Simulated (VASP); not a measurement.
Wanted: the native input for a VASP 6.6.1 run.

```
Task                   : single point
Functional             : PBE
Potentials or basis    : VASP PAW PBE potentials, release 64 (Si, C)
Cutoff                 : 600 eV
k mesh                 : 6 × 6 × 4
Occupations            : gaussian, width 0.1 eV
Spin                   : collinear spin
Starting moments       : [0.0, 0.0, 0.0, 1.0] μB
Dipole correction      : no
Further INCAR settings : ALGO = Normal; EDIFF = 1e-06; NBANDS = 20
```

The structure of Si3C lies in POSCAR:

```
Si3C
1.0
    2.6511745145      0.0000000000      0.0000000000
    0.0000000000      2.6511745145      0.0000000000
    0.0000000000      0.0000000000      7.1068134324
Si C
3 1
Direct
    0.0000000000      0.0000000000      0.0000000000
    0.5000000000      0.5000000000      0.3318094056
    0.5000000000      0.5000000000      0.6681905944
    0.0000000000      0.0000000000      0.5000000000
```

These files were run (other wordings do the same):

INCAR

```
PREC = Accurate
ENCUT = 600
EDIFF = 1E-6
ISMEAR = 0
SIGMA = 0.1
LREAL = False
LASPH = True
NELM = 200
ALGO = Normal
ISIF = 2
LWAVE = False
LCHARG = False
ISPIN = 2
MAGMOM = 0 0 0 1
LORBIT = 11
GGA = PE
NBANDS = 20
GGA_COMPAT = False
```

KPOINTS

```
regular mesh
0
Gamma
  6 6 4
```

Potentials or basis: VASP PAW PBE potentials, release 64 (Si, C).

Run with:

```sh
$ cat potpaw_PBE.64/Si/POTCAR potpaw_PBE.64/C/POTCAR > POTCAR
$ mpirun -np 1 vasp_std > vasp.out
```

It gave:

The pressure is 0.0 GPa. The largest force is 0.017 eV/Å and the band gap on the k mesh is zero (filled and empty bands overlap). The net moment is 0.00 μB per cell and the valence electrons inside the program's atomic spheres are Si 1.52, 1.54 (each value once); C 2.29.

Caveat: the k points lie up to 0.39 Å⁻¹ apart, too coarse for converged energies and pressures of a metal.

Run time: 53 s on 1 thread of Intel(R) Xeon(R) Processor (Emerald Rapids), on a shared host, peak memory 0.22 GiB.
